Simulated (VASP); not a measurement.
# SiSbSe (Fmm2) in VASP: relaxation of cell and atoms with PBE

Aim: the relaxation of cell and atoms of SiSbSe with PBE.

Program: VASP 6.6.1. These are calculated values, not measurements. Logs are shortened: lines on timing, memory, paths and dates and some standing lists are left out, and cuts for length are marked.

**1. The cell of the first run**

It takes space group Fmm2 (No. 42, orthorhombic). Conventional cell: a = 6.622 Å, b = 8.167 Å, c = 6.413 Å, α = 90.00°, β = 90.00°, γ = 90.00°. Si (site symmetry mm2) has 1 Sb at 2.11 Å and 1 Se at 2.31 Å within 2.8 Å. Sb (site symmetry mm2) has 1 Se at 1.99 Å and 1 Si at 2.11 Å within 2.6 Å. Se (site symmetry mm2) has 1 Sb at 1.99 Å and 1 Si at 2.31 Å within 2.6 Å.

The cell was generated, and may not be a known phase.

**2. Relaxation of cell and atoms, PBE**

Contents of INCAR:

```
PREC = Accurate ; ENCUT = 500
EDIFF = 1E-7 ; ISMEAR = 0
SIGMA = 0.2 ; LREAL = False
LASPH = True ; NELM = 120
ALGO = Normal ; ISIF = 3
LWAVE = False ; LCHARG = False
GGA = PE ; IBRION = 2
NSW = 36 ; EDIFFG = -0.08
GGA_COMPAT = False ; NELMIN = 4
```

Contents of KPOINTS:

```
regular mesh
0
Gamma
  5 5 5
```

Contents of POSCAR:

```
SiSbSe
1.0
    0.0000000000      4.0837016600      3.2064321900
    3.3112118500      0.0000000000      3.2064321900
    3.3112118500      4.0837016600      0.0000000000
Si Sb Se
1 1 1
Direct
    0.7602413200      0.7602413200      0.2397586800
    0.4308216500      0.4308216500      0.5691783500
    0.1204008000      0.1204008000      0.8795992000
```

Potentials or basis: VASP PAW PBE potentials, release 64 (Si, Sb, Se).

On the command line:

```sh
$ cat potpaw_PBE.64/Si/POTCAR potpaw_PBE.64/Sb/POTCAR potpaw_PBE.64/Se/POTCAR > POTCAR
$ mpirun -np 1 vasp_std > vasp.out
```

OUTCAR:

```text
PREC = Accurate
   ENCUT = 500
   EDIFF = 1E-7
   ISMEAR = 0
   LREAL = False
   LASPH = True
   NELM = 120
   ISIF = 3
   GGA = PE
   IBRION = 2
   NSW = 36
   EDIFFG = -0.08
   NELMIN = 4

 ion  position               nearest neighbor table
   1  0.760  0.760  0.240-   2 2.11   3 2.31
   2  0.431  0.431  0.569-   3 1.99   1 2.11
   3  0.120  0.120  0.880-   2 1.99   1 2.31

  LATTYP: Found a face centered orthorhombic cell.
 ALAT       =     6.4128643800
 B/A-ratio  =     1.0326779591
 C/A-ratio  =     1.2735967636

  Lattice vectors:

 A1 = (   3.3112118500,   4.0837016600,   0.0000000000)
 A2 = (   0.0000000000,   4.0837016600,   3.2064321900)
 A3 = (   3.3112118500,   0.0000000000,   3.2064321900)

Analysis of symmetry for initial positions (statically):
=====================================================================
 Subroutine PRICEL returns:
 Original cell was already a primitive cell.

 Routine SETGRP: Setting up the symmetry group for a
 face centered orthorhombic supercell.

 Subroutine GETGRP returns: Found  4 space group operations
 (whereof  4 operations were pure point group operations)
 out of a pool of  8 trial point group operations.

The static configuration has the point symmetry C_2v.

Analysis of symmetry for dynamics (positions and initial velocities):
=====================================================================
 Subroutine PRICEL returns:
 Original cell was already a primitive cell.

 Routine SETGRP: Setting up the symmetry group for a
 face centered orthorhombic supercell.

 Subroutine GETGRP returns: Found  4 space group operations
 (whereof  4 operations were pure point group operations)
 out of a pool of  8 trial point group operations.

The dynamic configuration has the point symmetry C_2v.

 Subroutine INISYM returns: Found  4 space group operations
 (whereof  4 operations are pure point group operations),
 and found     1 'primitive' translations

----------------------------------------------------------------------------------------

                                     Primitive cell

  volume of cell :      86.7148

  direct lattice vectors                    reciprocal lattice vectors
     0.000000000  4.083701660  3.206432190    -0.151002117  0.122437935  0.155936558
     3.311211850  0.000000000  3.206432190     0.151002117 -0.122437935  0.155936558
     3.311211850  4.083701660  0.000000000     0.151002117  0.122437935 -0.155936558

  length of vectors
     5.192092703  4.609265810  5.257446449     0.249216568  0.249216568  0.249216568

  position of ions in fractional coordinates (direct lattice)
     0.760241320  0.760241320  0.239758680
     0.430821650  0.430821650  0.569178350
     0.120400800  0.120400800  0.879599200

  ion indices of the primitive-cell ions
   primitive index   ion index
                 1           1
                 2           2
                 3           3

----------------------------------------------------------------------------------------

 KPOINTS: regular mesh

Automatic generation of k-mesh.
 Grid dimensions read from file:
 generate k-points for:    5    5    5

 Generating k-lattice:

  Cartesian coordinates                     Fractional coordinates (reciprocal lattice)
    -0.030200423  0.024487587  0.031187312     0.200000000  0.000000000  0.000000000
     0.030200423 -0.024487587  0.031187312    -0.000000000  0.200000000 -0.000000000
     0.030200423  0.024487587 -0.031187312     0.000000000  0.000000000  0.200000000

  Length of vectors
     0.049843314  0.049843314  0.049843314

  Shift w.r.t. Gamma in fractional coordinates (k-lattice)
     0.000000000  0.000000000  0.000000000

 Subroutine IBZKPT returns following result:
 ===========================================

 Found     27 irreducible k-points:

 Following reciprocal coordinates:
            Coordinates               Weight
  0.000000  0.000000  0.000000      1.000000
  0.200000 -0.000000 -0.000000      8.000000
  0.400000 -0.000000 -0.000000      8.000000
  0.200000  0.200000  0.000000      2.000000
  0.400000  0.200000  0.000000      8.000000
 -0.400000  0.200000  0.000000      8.000000
[... 16 lines left out ...]
 -0.400000  0.000000  0.400000      4.000000
 -0.400000  0.200000  0.400000      4.000000
 [... further k-points ...]
   k-points           NKPTS =     27   k-points in BZ     NKDIM =     27   number of bands    NBANDS=     11
   number of dos      NEDOS =    301   number of ions     NIONS =      3
   total plane-waves  NPLWV =  57600
   dimension x,y,z NGX =    40 NGY =   36 NGZ =   40
   dimension x,y,z NGXF=    80 NGYF=   72 NGZF=   80
   ions per type =               1   1   1
   NGX,Y,Z   is equivalent  to a cutoff of  12.81, 12.98, 12.65 a.u.
   NGXF,Y,Z  is equivalent  to a cutoff of  25.62, 25.97, 25.30 a.u.
 SYSTEM =  unknown system
   PREC   = accura    normal or accurate (medium, high low for compatibility)
   ISTART =      0    job   : 0-new  1-cont  2-samecut
   ICHARG =      2    charge: 1-file 2-atom 10-const
   ISPIN  =      1    spin polarized calculation?
   LNONCOLLINEAR =      F non collinear calculations
   LSORBIT =      F    spin-orbit coupling
   LASPH  =      T    aspherical Exc in radial PAW
   ENCUT  =  500.0 eV  36.75 Ry    6.06 a.u.   9.47  8.40  9.59*2*pi/ulx,y,z
   NELM   =    120;   NELMIN=  4; NELMDL= -5     # of ELM steps
   EDIFF  = 0.1E-06   stopping-criterion for ELM
   LREAL  =      F    real-space projection
   EDIFFG = -.8E-01   stopping-criterion for IOM
   NSW    =     36    number of steps for IOM
   IBRION =      2    ionic relax: 0-MD 1-quasi-New 2-CG
   NFREE  =      1    steps in history (QN), initial steepest desc. (CG)
   ISIF   =      3    stress and relaxation
   ISYM   =      2    0-nonsym 1-usesym 2-fastsym
   POTIM  = 0.5000    time-step for ionic-motion
   TEBEG  =    0.0;   TEEND  =   0.0 temperature during run
   PSTRESS=    0.0 pullay stress
   NELECT =      15.0000    total number of electrons
   NUPDOWN=      -1.0000    fix difference up-down
   EMIN   =  10.00;   EMAX   =-10.00  energy-range for DOS
   EFERMI =   0.00;   METHOD = LEGACY
   ISMEAR =     0;   SIGMA  =   0.20  broadening in eV -4-tet -1-fermi 0-gaus
   EFERMI_NEDOS =   21; number of points for ismear=-14 and -15
   IALGO  =     38    algorithm
   IMIX   =      4    mixing-type and parameters
     AMIX     =   0.40;   BMIX     =  1.00
     AMIX_MAG =   1.60;   BMIX_MAG =  1.00
  volume/ion in A,a.u.               =      28.90       195.06
  Fermi-wavevector in a.u.,A,eV,Ry     =   0.912167  1.723745 11.320703  0.832048
  Thomas-Fermi vector in A             =   2.036531
   LORBIT       =      0    0 simple, 1 ext, 2 COOP (PROOUT), +10 PAW based schemes
   GGA     = PE    functional components
   LHFCALC =     F    Hartree Fock is set to
   AEXX    =    0.0000 exact exchange contribution
   IVDW    =     0    specifies the selected vdW correction
   LEPSILON=     F    determine dielectric tensor
   LRPA    =     F    only Hartree local field effects (RPA)
 conjugate gradient relaxation of ions
 non-spin polarized calculation
 Gauss-broadening in eV      SIGMA  =   0.20
  energy-cutoff  :      500.00
  volume of cell :       86.71
 maximum number of plane-waves:      2231
 NGX is ok and might be reduce to    40
   NGX = 19   NGY = 17   NGZ = 19

--------------------------------------- Ionic step        1  -------------------------------------------

 number of electron      15.0000000 magnetization

 Free energy of the ion-electron system (eV)
  ---------------------------------------------------
  ext. energy  EPLUGINS =         0.00000000
  ---------------------------------------------------
  free energy    TOTEN  =        -5.47570335 eV

  energy without entropy =       -5.42889153  energy(sigma->0) =       -5.45229744

------------------------ aborting loop because EDIFF is reached ----------------------------------------

  FORCE on cell =-STRESS in cart. coord.  units (eV):
  Direction    XX          YY          ZZ          XY          YZ          ZX
  --------------------------------------------------------------------------------------
  -------------------------------------------------------------------------------------
  Total        1.7875703      0.1782302     52.5773625      0.0000000      0.0000000      0.0000000
  in kB       33.0278780      3.2930532    971.4408203      0.0000000      0.0000000      0.0000000
  external PRESSURE =     335.9205838 kB  Pullay stress =       0.0000000 kB
[... 92 lines left out ...]
  FREE ENERGIE OF THE ION-ELECTRON SYSTEM (eV)
  ---------------------------------------------------
  free  energy   TOTEN  =        -9.0057682514 eV

  energy  without entropy=       -8.8716816366  energy(sigma->0) =       -8.93872494

[... ionic steps 4 to 12 ...]

--------------------------------------- Ionic step       13  -------------------------------------------

 number of electron      15.0000000 magnetization

------------------------ aborting loop because EDIFF is reached ----------------------------------------
[... 69 lines left out ...]
--------------------------------------- Ionic step       15  -------------------------------------------

 number of electron      15.0000000 magnetization

 Free energy of the ion-electron system (eV)
  ---------------------------------------------------
  ext. energy  EPLUGINS =         0.00000000
  ---------------------------------------------------
  free energy    TOTEN  =       -10.79558593 eV

  energy without entropy =      -10.75601295  energy(sigma->0) =      -10.77579944

 E-fermi :   2.5308     XC(G=0):  -7.8790

 val. band max:        2.5128817772   @ k =   0.2000   0.0000   0.2000
 cond. band min:       2.5705901658   @ k =  -0.4000   0.2000   0.4000
 fundamental gap:      0.0577083886
 Fermi energy:         2.5307561108

 k-point     1 :       0.0000    0.0000    0.0000
  band No.  band energies     occupation
      1     -11.2367      2.00000
      2      -6.6038      2.00000
      3      -3.4062      2.00000
      4      -1.3773      2.00000
      5      -0.5744      2.00000
      6       0.1837      2.00000
      7       2.0224      1.99967
      8       2.0549      1.99923
      9       2.3054      1.88898
     10       4.3454      0.00000
     11       5.3292      0.00000
[... 309 lines left out ...]
 k-point    24 :      -0.4000    0.2000    0.4000
  band No.  band energies     occupation
      1     -11.0685      2.00000
      2      -6.8137      2.00000
      3      -3.4204      2.00000
      4      -1.9544      2.00000
      5      -1.3612      2.00000
      6      -0.8777      2.00000
      7       2.5706      0.77820
      8       2.6975      0.23825
      9       4.3849      0.00000
     10       4.5985      0.00000
     11       5.5869      0.00000

 [... further k-points ...]

------------------------ aborting loop because EDIFF is reached ----------------------------------------

  FORCE on cell =-STRESS in cart. coord.  units (eV):
  Direction    XX          YY          ZZ          XY          YZ          ZX
  --------------------------------------------------------------------------------------
  -------------------------------------------------------------------------------------
  Total        0.0649715      0.1868101      0.0297720      0.0000000      0.0000000      0.0000000
  in kB        0.9826400      2.8253477      0.4502770      0.0000000      0.0000000      0.0000000
  external PRESSURE =       1.4194216 kB  Pullay stress =       0.0000000 kB
[... 18 lines left out ...]
  FREE ENERGIE OF THE ION-ELECTRON SYSTEM (eV)
  ---------------------------------------------------
  free  energy   TOTEN  =       -10.7955859301 eV

  energy  without entropy=      -10.7560129537  energy(sigma->0) =      -10.77579944

 reached required accuracy - stopping structural energy minimisation
```

Wall time 4.5 min (1 thread of Intel Xeon 8481C, shared host); peak memory 0.27 GiB.

What came out:

```
Free energy                           : -10.7956 eV
Relaxed volume                        : 35.31 Å³/atom
Relaxed cell                          : a = 5.887 Å, b = 5.089 Å, c = 5.243 Å, α = 69.46°, β = 54.04°, γ = 56.50°
Space group after relaxing (to 0.1 Å) : Fmm2 (No. 42)
Energy gained by relaxing             : 1773.3 meV/atom
Ionic steps                           : 15
Pressure after relaxing               : 0.1 GPa
Largest force after relaxing          : 0.059 eV/Å
Band gap on the k mesh                : zero (an odd number of electrons rules out a gap without spin polarisation)
```

Forces on the atoms (eV/Å):
```
Si   0.000  0.000 -0.059
Sb   0.000  0.000  0.056
Se   0.000  0.000  0.003
```

Step by step:
```tsv
step	energy change (eV)	largest force (eV/Å)	pressure (GPa)	volume (Å³)
1	0.0000	15.3872	33.59	86.71
2	-3.4219	1.6358	-4.82	165.10
3	-3.5301	1.5625	-4.85	159.94
4	-3.6322	1.5047	-4.90	155.26
5	-4.8845	1.5098	-4.24	120.54
6	-5.1439	0.2342	1.83	103.51
7	-5.1876	0.9736	-1.65	110.38
8	-5.2059	0.7034	-0.76	108.20
9	-5.2066	0.6262	-0.51	107.65
10	-5.2530	0.2578	0.14	106.19
11	-5.2575	0.5987	0.47	105.63
12	-5.2896	0.5196	0.24	105.63
13	-5.3149	0.4041	0.17	105.49
14	-5.3160	0.3807	0.20	105.43
15	-5.3199	0.0590	0.14	105.93
```

Final structure:
```
CELL_PARAMETERS angstrom
0.00000 4.25719 4.06665
3.05949 0.00000 4.06665
3.05949 4.25719 0.00000
ATOMIC_POSITIONS crystal
Si 0.77958 0.77958 0.22042
Sb 0.48183 0.48183 0.51817
Se 0.05005 0.05005 0.94995
```

Levels at points of the mesh, in eV from the Fermi level:
```csv
k point,band 4,band 5,band 6,band 7,band 8,band 9,band 10,band 11
"(0.00, 0.00, 0.00)",-3.91,-3.11,-2.35,-0.51,-0.48,-0.23,1.81,2.80
```

Caveat: the volume moved by over 15 % at a fixed basis, so the end points are rough; spin-orbit coupling is left out, which moves the levels of the heavy elements; an odd number of electrons without spin polarisation forces a metal; a magnetic or distorted state may lie lower; the relaxation stopped at a loose force limit of 0.08 eV/Å, so its end isn't a converged minimum.

The gap in the log of VASP goes by the Fermi energy; the results here count the filled bands.